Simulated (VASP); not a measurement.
A run of VASP 6.6.1:

The input INCAR:

```
PREC     = Accurate       # precision mode
ENCUT    = 500            # plane-wave cutoff, eV
EDIFF    = 1E-6           # SCF threshold, eV
ISMEAR   = 0              # smearing method
SIGMA    = 0.1            # smearing width, eV
LREAL    = False          # projectors in reciprocal space
LASPH    = True           # aspherical terms in the spheres
NELM     = 120            # most SCF steps
ALGO     = Normal         # electronic algorithm
ISIF     = 2              # what is computed and relaxed
LWAVE    = False          # write WAVECAR
LCHARG   = False          # write CHGCAR
GGA      = B5             # functional
ALDAX    = 1.0          
AGGAX    = 1.0          
AGGAC    = 1.0          
ALDAC    = 0.0          
IVDW     = 12             # dispersion correction
VDW_S6   = 1.0          
VDW_S8   = 2.6996       
VDW_A1   = 0.4298       
VDW_A2   = 4.2359       
NBANDS   = 16             # bands
GGA_COMPAT= False
```

Contents of KPOINTS:

```
Automatic mesh
0
Gamma
  9 9 9
```

File POSCAR:

```
TlS
1.0
    3.6054083423      0.0000000000      0.0000000000
    0.0000000000      3.6054083423      0.0000000000
    0.0000000000      0.0000000000      3.6054083423
Tl S
1 1
Direct
    0.5000000000      0.5000000000      0.5000000000
    0.0000000000      0.0000000000      0.0000000000
```

Potentials or basis: VASP PAW PBE potentials, release 64 (Tl_d, S).

Run with:

```sh
$ cat potpaw_PBE.64/Tl_d/POTCAR potpaw_PBE.64/S/POTCAR > POTCAR
$ mpirun -np 1 vasp_std > vasp.out
```

Hardware: 1 thread of Intel Xeon 8481C, on a shared host.

Q: Estimate the wall time of this run.

A: Run time: 33 s on 1 thread of Intel Xeon 8481C (shared host), peak memory 0.18 GiB. Counts: scf iterations 13, k points 35.
